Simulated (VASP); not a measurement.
# AlP in VASP: notebook

Runs on AlP. Level: PBEsol. Tasks: single point.

Everything below comes from runs of VASP 6.6.1. Logs are shortened: lines on timing, memory, paths and dates and some standing lists are left out, and cuts for length are marked.

### 1 The cell of the first run

The typed cell holds 2 atoms: a = 3.854 Å, b = 3.854 Å, c = 3.854 Å, α = 60.00°, β = 60.00°, γ = 60.00°.

### 2 Single point, PBEsol

The input, INCAR:

```
SYSTEM = AlP
PREC = Accurate ; ENCUT = 500
EDIFF = 1E-6 ; ISMEAR = 0
SIGMA = 0.01 ; LREAL = .FALSE.
LASPH = .TRUE. ; NELM = 120
ALGO = Normal ; ISIF = 2
LWAVE = .FALSE. ; LCHARG = .FALSE.
GGA = PS ; NBANDS = 11
GGA_COMPAT = .FALSE.
```

The input, KPOINTS:

```
regular mesh
0
G
  4 4 4
  0 0 0
```

The input, POSCAR:

```
AlP
1.0
    0.0000000000      2.7255000000      2.7255000000
    2.7255000000      0.0000000000      2.7255000000
    2.7255000000      2.7255000000      0.0000000000
Al P
1 1
Direct
   -0.0159878823      0.0028588923      0.0003303555
    0.2371179770      0.2502543188      0.2515228277
```

Potentials or basis: VASP PAW PBE potentials, release 64 (Al, P).

Command:

```
> cat potpaw_PBE.64/Al/POTCAR potpaw_PBE.64/P/POTCAR > POTCAR
> mpirun -np 1 vasp_std > vasp.out
```

OUTCAR:

```text
SYSTEM = AlP
   PREC = Accurate
   ENCUT = 500
   EDIFF = 1E-6
   ISMEAR = 0
   LREAL = .FALSE.
   LASPH = .TRUE.
   NELM = 120
   ISIF = 2
   GGA = PS

 ion  position               nearest neighbor table
   1  0.984  0.003  0.000-   2 2.35   2 2.36   2 2.37   2 2.37
   2  0.237  0.250  0.252-   1 2.35   1 2.36   1 2.37   1 2.37

  LATTYP: Found a face centered cubic cell.
 ALAT       =     5.4510000000

  Lattice vectors:

 A1 = (   0.0000000000,   2.7255000000,   2.7255000000)
 A2 = (   2.7255000000,   0.0000000000,   2.7255000000)
 A3 = (   2.7255000000,   2.7255000000,   0.0000000000)

Analysis of symmetry for initial positions (statically):
=====================================================================
 Subroutine PRICEL returns:
 Original cell was already a primitive cell.

 Routine SETGRP: Setting up the symmetry group for a
 face centered cubic supercell.

 Subroutine GETGRP returns: Found  1 space group operations
 (whereof  1 operations were pure point group operations)
 out of a pool of 48 trial point group operations.

The static configuration has the point symmetry C_1 .

Analysis of symmetry for dynamics (positions and initial velocities):
=====================================================================
 Subroutine PRICEL returns:
 Original cell was already a primitive cell.

 Routine SETGRP: Setting up the symmetry group for a
 face centered cubic supercell.

 Subroutine GETGRP returns: Found  1 space group operations
 (whereof  1 operations were pure point group operations)
 out of a pool of 48 trial point group operations.

The dynamic configuration has the point symmetry C_1 .

 Subroutine INISYM returns: Found  1 space group operations
 (whereof  1 operations are pure point group operations),
 and found     1 'primitive' translations

----------------------------------------------------------------------------------------

                                     Primitive cell

  volume of cell :      40.4919

  direct lattice vectors                    reciprocal lattice vectors
     0.000000000  2.725500000  2.725500000    -0.183452578  0.183452578  0.183452578
     2.725500000  0.000000000  2.725500000     0.183452578 -0.183452578  0.183452578
     2.725500000  2.725500000  0.000000000     0.183452578  0.183452578 -0.183452578

  length of vectors
     3.854439064  3.854439064  3.854439064     0.317749185  0.317749185  0.317749185

  position of ions in fractional coordinates (direct lattice)
     0.984012118  0.002858892  0.000330355
     0.237117977  0.250254319  0.251522828

  ion indices of the primitive-cell ions
[... 79 lines left out ...]
   IBRION =     -1    ionic relax: 0-MD 1-quasi-New 2-CG
   NFREE  =      0    steps in history (QN), initial steepest desc. (CG)
   ISIF   =      2    stress and relaxation
   ISYM   =      2    0-nonsym 1-usesym 2-fastsym
   POTIM  = 0.5000    time-step for ionic-motion
   TEBEG  =    0.0;   TEEND  =   0.0 temperature during run
   PSTRESS=    0.0 pullay stress
   NELECT =       8.0000    total number of electrons
   NUPDOWN=      -1.0000    fix difference up-down
   EMIN   =  10.00;   EMAX   =-10.00  energy-range for DOS
   EFERMI =   0.00;   METHOD = LEGACY
   ISMEAR =     0;   SIGMA  =   0.01  broadening in eV -4-tet -1-fermi 0-gaus
   EFERMI_NEDOS =   21; number of points for ismear=-14 and -15
   IALGO  =     38    algorithm
   IMIX   =      4    mixing-type and parameters
     AMIX     =   0.40;   BMIX     =  1.00
     AMIX_MAG =   1.60;   BMIX_MAG =  1.00
  volume/ion in A,a.u.               =      20.25       136.63
  Fermi-wavevector in a.u.,A,eV,Ry     =   0.953488  1.801831 12.369596  0.909140
  Thomas-Fermi vector in A             =   2.082148
   LORBIT       =      0    0 simple, 1 ext, 2 COOP (PROOUT), +10 PAW based schemes
   GGA     = PS    functional components
   LHFCALC =     F    Hartree Fock is set to
   AEXX    =    0.0000 exact exchange contribution
   IVDW    =     0    specifies the selected vdW correction
   LEPSILON=     F    determine dielectric tensor
   LRPA    =     F    only Hartree local field effects (RPA)
 non-spin polarized calculation
 Gauss-broadening in eV      SIGMA  =   0.01
  energy-cutoff  :      500.00
  volume of cell :       40.49
 maximum number of plane-waves:      1056
   NGX = 13   NGY = 13   NGZ = 13

 number of electron       8.0000000 magnetization

 Free energy of the ion-electron system (eV)
  ---------------------------------------------------
  ext. energy  EPLUGINS =         0.00000000
  ---------------------------------------------------
  free energy    TOTEN  =       -10.89078076 eV

  energy without entropy =      -10.89078076  energy(sigma->0) =      -10.89078076

 E-fermi :   4.7405     XC(G=0):  -9.3696

 val. band max:        4.6544615005   @ k =   0.0000   0.0000   0.0000
 cond. band min:       6.0190295453   @ k =   0.5000   0.0000   0.5000
 fundamental gap:      1.3645680448
 Fermi energy:         4.7405306583

 k-point     1 :       0.0000    0.0000    0.0000
  band No.  band energies     occupation
      1      -6.9414      2.00000
      2       4.5864      2.00000
      3       4.6241      2.00000
      4       4.6545      2.00000
      5       7.8563      0.00000
      6       9.1009      0.00000
      7       9.1115      0.00000
      8       9.1255      0.00000
      9      13.4057      0.00000
     10      13.4065      0.00000
     11      14.7242      0.00000
[... 309 lines left out ...]
 k-point    24 :       0.5000    0.0000    0.2500
  band No.  band energies     occupation
      1      -4.9515      2.00000
      2      -0.3633      2.00000
      3       1.8882      2.00000
      4       3.0611      2.00000
      5       7.2943      0.00000
      6       9.8224      0.00000
      7      11.4661      0.00000
      8      11.6780      0.00000
      9      15.3619      0.00000
     10      16.1863      0.00000
     11      17.9007      0.00000

 [... further k-points ...]
[... 5 lines left out ...]
  --------------------------------------------------------------------------------------
  -------------------------------------------------------------------------------------
  Total        0.3601436      0.3584888      0.3603378     -0.0127535      0.0334314     -0.1009331
  in kB       14.2500954     14.1846190     14.2577772     -0.5046281      1.3228080     -3.9937021
  external PRESSURE =      14.2308305 kB  Pullay stress =       0.0000000 kB

 VOLUME and BASIS-vectors are now :
 -----------------------------------------------------------------------------
  energy-cutoff  :      500.00
  volume of cell :       40.49
      direct lattice vectors                 reciprocal lattice vectors
     0.000000000  2.725500000  2.725500000    -0.183452578  0.183452578  0.183452578
     2.725500000  0.000000000  2.725500000     0.183452578 -0.183452578  0.183452578
     2.725500000  2.725500000  0.000000000     0.183452578  0.183452578 -0.183452578

 POSITION                                       TOTAL-FORCE (eV/Angst)
 -----------------------------------------------------------------------------------
      0.00869      2.68283      2.68972        -0.040171      0.120878      0.015521
      1.36759      1.33179      1.32833         0.040171     -0.120878     -0.015521
 -----------------------------------------------------------------------------------
    total drift:                               -0.000011      0.000002     -0.000011

  FREE ENERGIE OF THE ION-ELECTRON SYSTEM (eV)
  ---------------------------------------------------
  free  energy   TOTEN  =       -10.8907807597 eV

  energy  without entropy=      -10.8907807597  energy(sigma->0) =      -10.89078076
```

It took 9.9 s on 1 thread of Intel Xeon Platinum 8488C (Sapphire Rapids), shared host; peak memory 0.15 GiB.

What came out:

| Property | Result |
| --- | --- |
| Free energy | -10.8908 eV |
| Pressure | 1.4 GPa |
| Largest force | 0.128 eV/Å |
| Band gap on the k mesh | 1.36 eV, indirect (least direct gap 3.20 eV) |

Forces in eV/Å, atoms in the order of the input:
```
Al  -0.040  0.121  0.016
P    0.040 -0.121 -0.016
```

Caveat: the k points lie up to 0.50 Å⁻¹ apart; the PAW data sets were made with another functional, which shifts forces and pressure a little. A k mesh can miss the band edges.

### 3 Single point, PBEsol

The input, INCAR:

```
SYSTEM = AlP
PREC     = Accurate       ! precision mode
ENCUT    = 500            ! plane-wave cutoff, eV
EDIFF    = 1E-6           ! SCF threshold, eV
ISMEAR   = 0              ! smearing method
SIGMA    = 0.01           ! smearing width, eV
LREAL    = .FALSE.        ! projectors in reciprocal space
LASPH    = .TRUE.         ! aspherical terms in the spheres
NELM     = 120            ! most SCF steps
ALGO     = Normal         ! electronic algorithm
ISIF     = 2              ! what is computed and relaxed
LWAVE    = .FALSE.        ! write WAVECAR
LCHARG   = .TRUE.         ! write CHGCAR
GGA      = PS             ! functional
LELF     = .TRUE.         ! ELF
LVHAR    = .TRUE.       
NBANDS   = 11             ! bands
GGA_COMPAT= .FALSE.
```

The input, KPOINTS:

```
Automatic mesh
0
G
  4 4 4
  0 0 0
```

The input, POSCAR:

```
AlP
1.0
    0.0000000000      2.7255000000      2.7255000000
    2.7255000000      0.0000000000      2.7255000000
    2.7255000000      2.7255000000      0.0000000000
Al P
1 1
Direct
   -0.0126986463     -0.0001036459      0.0013521938
    0.2338288525      0.2532167248      0.2505008257
```

Potentials or basis: VASP PAW PBE potentials, release 64 (Al, P).

Command:

```
> cat potpaw_PBE.64/Al/POTCAR potpaw_PBE.64/P/POTCAR > POTCAR
> mpirun -np 1 vasp_std > vasp.out
```

OUTCAR:

```text
SYSTEM = AlP
   PREC = Accurate
   ENCUT = 500
   EDIFF = 1E-6
   ISMEAR = 0
   LREAL = .FALSE.
   LASPH = .TRUE.
   NELM = 120
   ISIF = 2
   GGA = PS

 ion  position               nearest neighbor table
   1  0.987  1.000  0.001-   2 2.35   2 2.36   2 2.36   2 2.37
   2  0.234  0.253  0.251-   1 2.35   1 2.36   1 2.36   1 2.37

  LATTYP: Found a face centered cubic cell.
 ALAT       =     5.4510000000

  Lattice vectors:

 A1 = (   0.0000000000,   2.7255000000,   2.7255000000)
 A2 = (   2.7255000000,   0.0000000000,   2.7255000000)
 A3 = (   2.7255000000,   2.7255000000,   0.0000000000)

Analysis of symmetry for initial positions (statically):
=====================================================================
 Subroutine PRICEL returns:
 Original cell was already a primitive cell.

 Routine SETGRP: Setting up the symmetry group for a
 face centered cubic supercell.

 Subroutine GETGRP returns: Found  1 space group operations
 (whereof  1 operations were pure point group operations)
 out of a pool of 48 trial point group operations.

The static configuration has the point symmetry C_1 .

Analysis of symmetry for dynamics (positions and initial velocities):
[... 166 lines left out ...]
 k-point     1 :       0.0000    0.0000    0.0000
  band No.  band energies     occupation
      1      -6.9414      2.00000
      2       4.5847      2.00000
      3       4.6209      2.00000
      4       4.6593      2.00000
      5       7.8563      0.00000
      6       9.0994      0.00000
      7       9.1125      0.00000
      8       9.1261      0.00000
      9      13.4058      0.00000
     10      13.4065      0.00000
     11      14.7241      0.00000
[... 309 lines left out ...]
 k-point    24 :       0.5000    0.0000    0.2500
  band No.  band energies     occupation
      1      -4.9601      2.00000
      2      -0.3270      2.00000
      3       1.8978      2.00000
      4       3.0219      2.00000
      5       7.2539      0.00000
      6       9.8603      0.00000
      7      11.4588      0.00000
      8      11.6766      0.00000
      9      15.3545      0.00000
     10      16.2158      0.00000
     11      17.9003      0.00000

 [... further k-points ...]
[... 5 lines left out ...]
  --------------------------------------------------------------------------------------
  -------------------------------------------------------------------------------------
  Total        0.3601370      0.3588534      0.3607567      0.0018082     -0.0578193      0.1013089
  in kB       14.2498312     14.1990440     14.2743513      0.0715460     -2.2877838      4.0085703
  external PRESSURE =      14.2410755 kB  Pullay stress =       0.0000000 kB

 VOLUME and BASIS-vectors are now :
 -----------------------------------------------------------------------------
  energy-cutoff  :      500.00
  volume of cell :       40.49
      direct lattice vectors                 reciprocal lattice vectors
     0.000000000  2.725500000  2.725500000    -0.183452578  0.183452578  0.183452578
     2.725500000  0.000000000  2.725500000     0.183452578 -0.183452578  0.183452578
     2.725500000  2.725500000  0.000000000     0.183452578  0.183452578 -0.183452578

 POSITION                                       TOTAL-FORCE (eV/Angst)
 -----------------------------------------------------------------------------------
      2.72890      2.69458      5.41611         0.069212     -0.121336     -0.001746
      1.37288      1.32004      1.32744        -0.069212      0.121336      0.001746
 -----------------------------------------------------------------------------------
    total drift:                               -0.000020     -0.000013     -0.000017

  FREE ENERGIE OF THE ION-ELECTRON SYSTEM (eV)
  ---------------------------------------------------
  free  energy   TOTEN  =       -10.8906271587 eV

  energy  without entropy=      -10.8906271587  energy(sigma->0) =      -10.89062716
```

OSZICAR:

```text
N       E                     dE             d eps       ncg     rms          rms(c)
DAV:   1     0.107069512029E+02    0.10707E+02   -0.29599E+03   800   0.530E+02
DAV:   2    -0.104243447443E+02   -0.21131E+02   -0.20029E+02  1030   0.893E+01
DAV:   3    -0.112831662011E+02   -0.85882E+00   -0.85761E+00   970   0.171E+01
DAV:   4    -0.112909923935E+02   -0.78262E-02   -0.78256E-02   983   0.203E+00
DAV:   5    -0.112911365168E+02   -0.14412E-03   -0.14412E-03   997   0.258E-01    0.444E+00
DAV:   6    -0.109530187040E+02    0.33812E+00   -0.60470E-01   915   0.290E+00    0.276E+00
DAV:   7    -0.108930266939E+02    0.59992E-01   -0.23700E-01   954   0.195E+00    0.132E+00
DAV:   8    -0.108906824461E+02    0.23442E-02   -0.16476E-02   885   0.608E-01    0.179E-01
DAV:   9    -0.108905578351E+02    0.12461E-03   -0.10162E-03   988   0.165E-01    0.711E-02
DAV:  10    -0.108906202209E+02   -0.62386E-04   -0.83642E-05   909   0.481E-02    0.149E-02
DAV:  11    -0.108906267696E+02   -0.65487E-05   -0.92448E-06  1062   0.173E-02    0.105E-02
DAV:  12    -0.108906271587E+02   -0.38911E-06   -0.10332E-06   690   0.502E-03
   1 F= -.10890627E+02 E0= -.10890627E+02  d E =-.248808E-32
```

It took 14 s on 1 thread of Intel Xeon Platinum 8488C (Sapphire Rapids), shared host; peak memory 0.15 GiB.

Results:

| Property | Result |
| --- | --- |
| Free energy | -10.8906 eV |
| Pressure | 1.4 GPa |
| Largest force | 0.140 eV/Å |
| Band gap on the k mesh | 1.36 eV, indirect (least direct gap 3.20 eV) |

Forces in eV/Å, atoms in the order of the input:
```
Al   0.069 -0.121 -0.002
P   -0.069  0.121  0.002
```

Stress tensor (GPa, compression positive):
```
 1.42  0.01  0.40
 0.01  1.42 -0.23
 0.40 -0.23  1.43
```

Levels at points of the mesh, in eV from the valence-band top:
| k point | band 1 | band 2 | band 3 | band 4 | band 5 | band 6 | band 7 | band 8 |
| --- | --- | --- | --- | --- | --- | --- | --- | --- |
| (0.00, 0.00, 0.00) | -11.60 | -0.07 | -0.04 | 0.00 | 3.20 | 4.44 | 4.45 | 4.47 |
| (0.50, 0.00, 0.00) | -9.89 | -5.63 | -0.84 | -0.80 | 2.69 | 4.65 | 4.69 | 8.03 |
| (0.00, 0.50, 0.00) | -9.87 | -5.69 | -0.82 | -0.78 | 2.70 | 4.67 | 4.72 | 8.04 |
| (0.00, 0.00, 0.50) | -9.88 | -5.65 | -0.84 | -0.79 | 2.69 | 4.65 | 4.71 | 8.03 |
| (0.50, 0.50, 0.50) | -9.88 | -5.67 | -0.84 | -0.78 | 2.70 | 4.65 | 4.72 | 8.03 |
| (0.50, 0.50, 0.00) | -9.20 | -5.41 | -2.18 | -2.18 | 1.36 | 2.30 | 10.98 | 10.98 |
| (0.00, 0.50, 0.50) | -9.20 | -5.41 | -2.19 | -2.17 | 1.36 | 2.30 | 10.98 | 10.98 |
| (0.50, 0.00, 0.50) | -9.20 | -5.41 | -2.20 | -2.17 | 1.36 | 2.30 | 10.97 | 10.98 |

Caveat: the k points lie up to 0.50 Å⁻¹ apart; the PAW data sets were made with another functional, which shifts forces and pressure a little.

### 4 Single point, PBEsol

INCAR: that of step 3 with these lines changed.

```diff
@@ -12,6 +12,4 @@
 LWAVE    = .FALSE.        ! write WAVECAR
-LCHARG   = .TRUE.         ! write CHGCAR
+LCHARG   = .FALSE.        ! write CHGCAR
 GGA      = PS             ! functional
-LELF     = .TRUE.         ! ELF
-LVHAR    = .TRUE.       
 NBANDS   = 11             ! bands
```

The input, KPOINTS:

```
regular mesh
0
G
  4 4 4
  0 0 0
```

The input, POSCAR:

```
AlP
1.0
    0.0000000000      2.7255000000      2.7255000000
    2.7255000000      0.0000000000      2.7255000000
    2.7255000000      2.7255000000      0.0000000000
Al P
1 1
Direct
   -0.0144184002      0.0014452963      0.0008179328
    0.2355485481      0.2516678517      0.2510351722
```

Command:

```
> cat potpaw_PBE.64/Al/POTCAR potpaw_PBE.64/P/POTCAR > POTCAR
> mpirun -np 1 vasp_std > vasp.out
```

Run time: 7 s. Hardware: 1 thread of Intel Xeon Platinum 8488C (Sapphire Rapids), shared host; peak memory 0.15 GiB.

It converged, with:

```
Free energy            : -10.8916 eV
Pressure               : 1.4 GPa
Largest force          : 0.014 eV/Å
Band gap on the k mesh : 1.39 eV, indirect (least direct gap 3.23 eV)
```

Forces on the atoms (eV/Å):
```
Al   0.012  0.005  0.005
P   -0.012 -0.005 -0.005
```

Levels at points of the mesh, in eV from the valence-band top:
```csv
k point,band 1,band 2,band 3,band 4,band 5,band 6,band 7,band 8
"(0.00, 0.00, 0.00)",-11.57,-0.01,-0.01,0.00,3.23,4.49,4.49,4.49
"(0.50, 0.00, 0.00)",-9.85,-5.63,-0.78,-0.78,2.73,4.71,4.72,8.06
"(0.00, 0.50, 0.00)",-9.85,-5.63,-0.78,-0.78,2.73,4.71,4.72,8.07
"(0.50, 0.50, 0.50)",-9.85,-5.62,-0.78,-0.78,2.73,4.71,4.72,8.06
"(0.50, 0.50, 0.00)",-9.17,-5.38,-2.15,-2.15,1.39,2.34,11.01,11.01
"(0.00, 0.50, 0.50)",-9.17,-5.38,-2.15,-2.15,1.39,2.34,11.01,11.01
```

Caveat: the k points lie up to 0.50 Å⁻¹ apart; the PAW data sets were made with another functional, which shifts forces and pressure a little.
